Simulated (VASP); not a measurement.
Runs of VASP 6.6.1 on CaF2. The structure is that of space group Fm-3m (No. 225), or close to it. The cells are those of the table. 

```tsv
level	cell	gap on the mesh (eV)	pressure (GPa)
PBEsol	a = 3.807 Å, angles 60.0°, 3 atoms	(d)	(c)
PBE+D3(BJ)	a = 3.863 Å, angles 60.0°, 3 atoms	7.28	0.5
PBE+D3(BJ)	a = 3.868 Å, angles 60.0°, 3 atoms	(b)	0.2
PBEsol	a = 3.781 Å, angles 60.0°, 3 atoms	7.47	4.3
PBE+D3(BJ)	a = 3.842 Å, angles 60.0°, 3 atoms	7.38	(a)
PBEsol	a = 3.846 Å, angles 60.0°, 3 atoms	7.17	-0.6
PBE+D3(BJ)	a = 3.815 Å, angles 60.0°, 3 atoms	7.50	3.9
PBE	a = 3.863 Å, angles 60.0°, 3 atoms	7.28	2.4
```

Alike in all rows: task single point; potentials or basis VASP PAW PBE potentials, release 64 (Ca_sv, F); no spin polarisation; k mesh 8 × 8 × 8; cutoff (eV) 600; smearing gaussian 0.05 eV.

**Question.** Estimate the missing entries.

**Answer.** (a) 2.0; (b) 7.26; (c) 2.2; (d) 7.34.

Caveats: the PAW data sets were made with another functional, which shifts forces and pressure a little (at least some runs); the cell stands under pressure (at least some runs).

A k mesh can miss the band edges.

Wall times with 3 atoms in the input: PBE single point, 16 s; PBE+D3(BJ) single point (4 runs), 12 to 16 s each; PBEsol single point (3 runs), 13 to 16 s each. They ran on one MPI rank of Intel Xeon Platinum 8488C (Sapphire Rapids). Each time covers all that its run computed. The hosts were shared, so the times are rough.
